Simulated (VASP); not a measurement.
# SnSe (P6_3mc) in VASP: further runs, part 2 of 2

VASP 6.6.1. Earlier steps stand in the parts before.

## 3. Relaxation of cell and atoms, PBE

This run uses another cell than the first one, of 31.25 Å³/atom.

Contents of INCAR:

```
SYSTEM = SnSe
PREC = Accurate ; ENCUT = 600
EDIFF = 1E-7 ; ISMEAR = 0
SIGMA = 0.1 ; LREAL = .FALSE.
LASPH = .TRUE. ; NELM = 100
ALGO = Normal ; ISIF = 3
LWAVE = .FALSE. ; LCHARG = .FALSE.
GGA = PE ; IBRION = 2
NSW = 90 ; EDIFFG = -0.04
```

Contents of KPOINTS:

```
Automatic mesh
0
G
  6 6 4
  0 0 0
```

Contents of POSCAR:

```
SnSe
1.0
    4.4561829900      0.0000000000      0.0000000000
   -2.2280915000      3.8591676800      0.0000000000
    0.0000000000      0.0000000000      7.2694437500
Sn Se
2 2
Direct
    0.6666666700      0.3333333300      0.4999533600
    0.3333333300      0.6666666700      0.9999533600
    0.6666666700      0.3333333300      0.8759066500
    0.3333333300      0.6666666700      0.3759066500
```

Potentials or basis: VASP PAW PBE potentials, release 64 (Sn_d, Se).

Run with:

```bash
> cat potpaw_PBE.64/Sn_d/POTCAR potpaw_PBE.64/Se/POTCAR > POTCAR
> mpirun -np 1 vasp_std > vasp.out
```

OUTCAR:

```text
SYSTEM = SnSe
   PREC = Accurate
   ENCUT = 600
   EDIFF = 1E-7
   ISMEAR = 0
   LREAL = .FALSE.
   LASPH = .TRUE.
   NELM = 100
   ISIF = 3
   GGA = PE
   IBRION = 2
   NSW = 90
   EDIFFG = -0.04

 ion  position               nearest neighbor table
   1  0.667  0.333  0.500-   4 2.73   4 2.73   4 2.73   3 2.73
   2  0.333  0.667  1.000-   3 2.73   3 2.73   3 2.73   4 2.73
   3  0.667  0.333  0.876-   2 2.73   2 2.73   2 2.73   1 2.73
   4  0.333  0.667  0.376-   1 2.73   1 2.73   1 2.73   2 2.73

  LATTYP: Found a hexagonal cell.
 ALAT       =     4.4561829900
 C/A-ratio  =     1.6313162557

  Lattice vectors:

 A1 = (   4.4561829900,   0.0000000000,   0.0000000000)
 A2 = (  -2.2280915000,   3.8591676800,   0.0000000000)
 A3 = (   0.0000000000,   0.0000000000,   7.2694437500)

Analysis of symmetry for initial positions (statically):
=====================================================================
 Subroutine PRICEL returns:
 Original cell was already a primitive cell.

 Routine SETGRP: Setting up the symmetry group for a
 hexagonal supercell.

[... 169 lines left out ...]

  energy without entropy =      -15.01060672  energy(sigma->0) =      -15.01060741

------------------------ aborting loop because EDIFF is reached ----------------------------------------

  FORCE on cell =-STRESS in cart. coord.  units (eV):
  Direction    XX          YY          ZZ          XY          YZ          ZX
  --------------------------------------------------------------------------------------
  -------------------------------------------------------------------------------------
  Total        8.0549218      8.0549218      6.5792132     -0.0000000      0.0000000      0.0000000
  in kB      103.2319346    103.2319349     84.3192419     -0.0000001      0.0000000      0.0000000
  external PRESSURE =      96.9277038 kB  Pullay stress =       0.0000000 kB
[... 95 lines left out ...]
  FREE ENERGIE OF THE ION-ELECTRON SYSTEM (eV)
  ---------------------------------------------------
  free  energy   TOTEN  =       -15.7393968443 eV

  energy  without entropy=      -15.7393968443  energy(sigma->0) =      -15.73939684

[... ionic steps 4 to 23 ...]

--------------------------------------- Ionic step       24  -------------------------------------------

 number of electron      39.9999982 magnetization

------------------------ aborting loop because EDIFF is reached ----------------------------------------
[... 71 lines left out ...]
--------------------------------------- Ionic step       26  -------------------------------------------

 number of electron      39.9999982 magnetization

 Free energy of the ion-electron system (eV)
  ---------------------------------------------------
  ext. energy  EPLUGINS =         0.00000000
  ---------------------------------------------------
  free energy    TOTEN  =       -16.02873694 eV

  energy without entropy =      -16.02873694  energy(sigma->0) =      -16.02873694

 E-fermi :   3.9115     XC(G=0):  -8.1897

 val. band max:        3.4941697895   @ k =   0.3333   0.3333   0.5000
 cond. band min:       4.3788307028   @ k =   0.3333   0.3333   0.5000
 fundamental gap:      0.8846609133
 Fermi energy:         3.9115321775

 k-point     1 :       0.0000    0.0000    0.0000
  band No.  band energies     occupation
      1     -18.1880      2.00000
      2     -18.1842      2.00000
      3     -18.1842      2.00000
      4     -18.1841      2.00000
      5     -18.1841      2.00000
      6     -18.1722      2.00000
[... 587 lines left out ...]
  FREE ENERGIE OF THE ION-ELECTRON SYSTEM (eV)
  ---------------------------------------------------
  free  energy   TOTEN  =       -16.0287369449 eV

  energy  without entropy=      -16.0287369449  energy(sigma->0) =      -16.02873694

 reached required accuracy - stopping structural energy minimisation
```

CONTCAR:

```text
SnSe
   1.00000000000000
     5.0955725620118342   -0.0000000007995618    0.0000000000000000
    -2.5477862874157773    4.4128952955141107   -0.0000000000000000
     0.0000000000000000    0.0000000000000000    6.2433933894697100
  Sn              Se
     2     2
Direct
     0.6666666699999979    0.3333333300000021    0.4606954135898519
     0.3333333300000021    0.6666666699999979    0.9606954135898520
     0.6666666699999979    0.3333333300000021    0.9151645964101447
     0.3333333300000021    0.6666666699999979    0.4151645964101445

  0.00000000E+00  0.00000000E+00  0.00000000E+00
  0.00000000E+00  0.00000000E+00  0.00000000E+00
  0.00000000E+00  0.00000000E+00  0.00000000E+00
  0.00000000E+00  0.00000000E+00  0.00000000E+00
```

Run time: 33 min. Hardware: 1 thread of Oxide Virtual Turin-like, shared host; peak memory 0.29 GiB.

Results:

```
Free energy                           : -16.0287 eV
Relaxed volume                        : 35.10 Å³/atom
Relaxed cell                          : a = 5.096 Å, b = 5.096 Å, c = 6.243 Å, α = 90.00°, β = 90.00°, γ = 120.00°
Space group after relaxing (to 0.1 Å) : P6_3mc (No. 186)
Energy gained by relaxing             : 254.5 meV/atom
Ionic steps                           : 26
Pressure after relaxing               : 0.1 GPa
Largest force after relaxing          : 0.026 eV/Å
Band gap on the k mesh                : 0.88 eV
```

Forces in eV/Å, atoms in the order of the input:
```
Sn   0.000  0.000 -0.026
Sn   0.000  0.000 -0.026
Se   0.000  0.000  0.026
Se   0.000  0.000  0.026
```

Step by step:
| step | energy change (eV) | largest force (eV/Å) | pressure (GPa) | volume (Å³) |
| --- | --- | --- | --- | --- |
| 1 | 0.0000 | 0.0879 | 9.69 | 125.01 |
| 2 | -0.6805 | 0.0081 | -1.65 | 162.42 |
| 3 | -0.7288 | 0.0099 | 0.04 | 152.99 |
| 4 | -0.7288 | 0.0103 | -0.08 | 153.59 |
| 5 | -0.7340 | 0.0455 | -0.07 | 153.50 |
| 6 | -0.7471 | 0.1671 | 0.01 | 153.20 |
| 7 | -0.7489 | 0.4972 | 0.37 | 152.32 |
| 8 | -0.7534 | 0.3121 | 0.15 | 152.81 |
| 9 | -0.7564 | 0.3204 | 0.13 | 152.88 |
| 10 | -0.7653 | 0.3468 | 0.07 | 153.06 |
| 11 | -0.7822 | 0.4048 | -0.04 | 153.38 |
| 12 | -0.8062 | 0.5460 | -0.20 | 153.77 |
| 13 | -0.7428 | 0.9356 | 0.00 | 153.55 |
| 14 | -0.8005 | 0.6327 | -0.16 | 153.83 |
| 15 | -0.8075 | 0.6217 | -0.23 | 153.88 |
| 16 | -0.8259 | 0.5903 | -0.42 | 154.01 |
| 17 | -0.8497 | 0.5325 | -0.77 | 154.16 |
| 18 | -0.8197 | 0.4206 | -1.19 | 154.05 |
| 19 | -0.8484 | 0.5287 | -0.87 | 154.19 |
| 20 | -0.8775 | 0.4493 | -0.92 | 153.22 |
| 21 | -0.9448 | 0.2460 | -0.99 | 150.34 |
| 22 | -1.0047 | 0.0122 | -0.71 | 144.69 |
| 23 | -1.0073 | 0.0430 | -0.58 | 143.51 |
| 24 | -1.0156 | 0.0009 | -0.07 | 141.16 |
| 25 | -1.0167 | 0.0183 | 0.17 | 140.12 |
| 26 | -1.0181 | 0.0263 | 0.09 | 140.39 |

Final structure:
```
Sn Se
1.0
     5.09557    0.00000    0.00000
    -2.54779    4.41290    0.00000
     0.00000    0.00000    6.24339
Sn Se
2 2
Direct
  0.66667 0.33333 0.46070
  0.33333 0.66667 0.96070
  0.66667 0.33333 0.91516
  0.33333 0.66667 0.41516
```

Caveat: spin-orbit coupling is left out, which moves the levels of the heavy elements.

## 4. Relaxation of cell and atoms, PBE

This run uses another cell than the first one, of 34.97 Å³/atom.

Contents of INCAR:

```
SYSTEM = SnSe
PREC = Accurate
ENCUT = 600
EDIFF = 1E-7
ISMEAR = 0
SIGMA = 0.02
LREAL = .False.
LASPH = .True.
NELM = 100
ALGO = Normal
ISIF = 3
LWAVE = .False.
LCHARG = .False.
GGA = PE
IBRION = 2
NSW = 100
EDIFFG = -0.01
```

Contents of KPOINTS:

```
Automatic mesh
0
Gamma
  6 6 6
  0 0 0
```

Contents of POSCAR:

```
SnSe
1.0
    5.0970583016      0.0000000000      0.0000000000
   -2.5485291508      4.4141819738      0.0000000000
    0.0000000000      0.0000000000      6.2169145263
Sn Se
2 2
Direct
    0.6666666667      0.3333333333      0.4584641517
    0.3333333333      0.6666666667      0.9584641517
    0.6666666667      0.3333333333      0.9173958583
    0.3333333333      0.6666666667      0.4173958583
```

Run with:

```bash
> cat potpaw_PBE.64/Sn_d/POTCAR potpaw_PBE.64/Se/POTCAR > POTCAR
> mpirun -np 1 vasp_std > vasp.out
```

It took 13 min on 1 thread of Oxide Virtual Turin-like, shared host; peak memory 0.33 GiB.

The run converged. Its results:

* Free energy: -16.0475 eV
* Relaxed volume: 34.84 Å³/atom
* Relaxed cell: a = 5.111 Å, b = 5.111 Å, c = 6.161 Å, α = 90.00°, β = 90.00°, γ = 120.00°
* Space group after relaxing (to 0.1 Å): P6_3mc (No. 186)
* Energy gained by relaxing: 0.5 meV/atom
* Ionic steps: 9
* Pressure after relaxing: 0.0 GPa
* Band gap on the k mesh: 0.72 eV

Step by step:
| step | energy change (eV) | largest force (eV/Å) | pressure (GPa) | volume (Å³) |
| --- | --- | --- | --- | --- |
| 1 | 0.0000 | 0.0157 | 0.06 | 139.88 |
| 2 | -0.0009 | 0.0242 | -0.01 | 140.12 |
| 3 | -0.0009 | 0.0274 | -0.03 | 140.22 |
| 4 | -0.0011 | 0.0262 | -0.02 | 140.11 |
| 5 | -0.0015 | 0.0227 | 0.02 | 139.78 |
| 6 | -0.0018 | 0.0172 | 0.12 | 139.13 |
| 7 | -0.0019 | 0.0136 | 0.10 | 139.17 |
| 8 | -0.0021 | 0.0040 | 0.03 | 139.32 |
| 9 | -0.0021 | 0.0002 | 0.00 | 139.38 |

Final structure:
```yaml
crystal:
  lattice:
    - [5.11098, 0.00000, 0.00000]
    - [-2.55549, 4.42624, 0.00000]
    - [0.00000, 0.00000, 6.16112]
  atoms:
    - { symbol: Sn, position: [0.66667, 0.33333, 0.45477] }
    - { symbol: Sn, position: [0.33333, 0.66667, 0.95477] }
    - { symbol: Se, position: [0.66667, 0.33333, 0.92109] }
    - { symbol: Se, position: [0.33333, 0.66667, 0.42109] }
```

Levels at points of the mesh, in eV from the valence-band top:
| k point | band 17 | band 18 | band 19 | band 20 | band 21 | band 22 | band 23 | band 24 |
| --- | --- | --- | --- | --- | --- | --- | --- | --- |
| (0.00, 0.00, 0.00) | -3.57 | -2.32 | -2.32 | -2.28 | 1.05 | 1.05 | 2.57 | 2.57 |
| (0.50, 0.00, 0.00) | -3.38 | -2.66 | -2.23 | -0.83 | 2.06 | 2.81 | 3.08 | 3.70 |
| (0.00, 0.00, 0.50) | -2.99 | -2.99 | -1.62 | -1.62 | 1.49 | 1.49 | 1.49 | 1.49 |
| (0.50, 0.00, 0.50) | -2.41 | -2.41 | -0.84 | -0.84 | 0.92 | 0.92 | 2.57 | 2.57 |

Caveat: semilocal functionals underestimate gaps, and a narrow one can read as zero; spin-orbit coupling is left out, which moves the levels of the heavy elements. A k mesh can miss the band edges.

## 5. Summary

| task | cell | k mesh | cutoff (eV) | smearing | gap on the mesh (eV) | pressure (GPa) | relaxed volume (Å³/atom) | largest force (eV/Å) |
| --- | --- | --- | --- | --- | --- | --- | --- | --- |
| single point | a = 5.110, b = 5.110, c = 6.168 Å, angles 90.0, 90.0, 120.0°, 4 atoms, atomic positions A | 6 × 6 × 6 | 520 | gaussian 0.02 eV | 0.74 | 0.0 | - | 0.01 |
| relaxation of cell and atoms | relaxed from a = 4.456, b = 4.456, c = 7.269 Å, angles 90.0, 90.0, 120.0°, 4 atoms, atomic positions B | 6 × 6 × 4 | 600 | gaussian 0.1 eV | 0.88 | 0.1 | 35.10 | 0.03 |
| relaxation of cell and atoms | relaxed from a = 5.097, b = 5.097, c = 6.217 Å, angles 90.0, 90.0, 120.0°, 4 atoms, atomic positions C | 6 × 6 × 6 | 600 | gaussian 0.02 eV | 0.72 | 0.0 | 34.84 | - |

Alike in all rows: level PBE; potentials or basis VASP PAW PBE potentials, release 64 (Sn_d, Se); no spin polarisation.

Caveats: spin-orbit coupling is left out, which moves the levels of the heavy elements; semilocal functionals underestimate gaps, and a narrow one can read as zero (at least some runs).

Total energies depend on the potentials used, so only differences within one code and one set of settings carry meaning.
